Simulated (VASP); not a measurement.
# LiPr3N2: single point with PBE

Crystal: LiPr3N2.

```
Li Pr N
1.0
     3.17863   -3.17835    0.00000
     3.17863    3.17835    0.00000
     0.00000    0.00000    8.46867
Li Pr N
1 3 2
Direct
  0.00000 0.00000 0.50000
  0.00000 0.00000 0.20188
  0.00000 0.00000 0.79812
  0.50000 0.50000 0.50000
  0.00000 0.50000 0.50000
  0.50000 0.00000 0.50000
```

The cell was generated, and may not be a known phase.

```yaml
Program: VASP 6.6.1
Task: single point
Functional: PBE
Potentials_or_basis: VASP PAW PBE potentials, release 64 (Li_sv, Pr_3, N), 4f in core
Cutoff: 750 eV
k_mesh: 4 × 4 × 2
Occupations: gaussian, width 0.2 eV
Spin: no spin polarisation
Dipole_correction: no
Further_INCAR_settings: ALGO = Normal; EDIFF = 1e-06; NBANDS = 32
```

```json
{
  "Pressure": "-0.2 GPa",
  "Largest force": "0.005 eV/Å",
  "Band gap on the k mesh": "zero (bands 23 and 24 overlap by 0.76 eV)"
}
```

Forces on the atoms (eV/Å):
```
Li   0.000  0.000  0.000
Pr   0.000  0.000 -0.005
Pr   0.000  0.000  0.005
Pr   0.000  0.000  0.000
N    0.000  0.000  0.000
N    0.000  0.000  0.000
```

Stress tensor (GPa, compression positive):
```
-0.38  0.00  0.00
 0.00 -0.38  0.00
 0.00  0.00  0.12
```

Levels at points of the mesh, in eV from the Fermi level:
```tsv
k point	band 19	band 20	band 21	band 22	band 23	band 24	band 25	band 26	band 27	band 28
(0.00, 0.00, 0.00)	-2.34	-2.06	-0.27	-0.08	-0.05	0.31	0.31	1.23	1.40	1.40
(0.50, 0.00, 0.00)	-2.57	-2.33	-0.68	-0.52	0.18	0.24	0.35	0.78	0.90	1.22
(0.50, 0.50, 0.00)	-3.21	-3.21	-0.93	-0.71	-0.09	-0.09	0.15	0.44	2.01	2.57
(0.00, 0.00, 0.50)	-2.11	-1.41	-1.04	-0.26	0.31	0.31	0.46	0.60	0.60	0.64
(0.50, 0.00, 0.50)	-2.40	-2.39	-0.41	-0.28	0.06	0.16	0.25	0.34	0.65	0.99
(0.50, 0.50, 0.50)	-3.25	-3.25	-0.71	-0.52	-0.45	-0.44	0.23	0.23	1.71	1.71
```

Run time: 2.5 min on 1 thread of Intel(R) Xeon(R) Platinum 8488C (Sapphire Rapids), with other jobs on the host, peak memory 0.42 GiB.

Caveat: the k points lie up to 0.37 Å⁻¹ apart, too coarse for converged energies and pressures of a metal; spin-orbit coupling is left out, which moves the levels of the heavy elements; the 4f electrons are frozen in the core, so they carry no moment and show no levels; the run has no spin polarisation. With open d or f shells a metallic result of PBE can be an artefact of self-interaction; +U or a hybrid may open a gap.
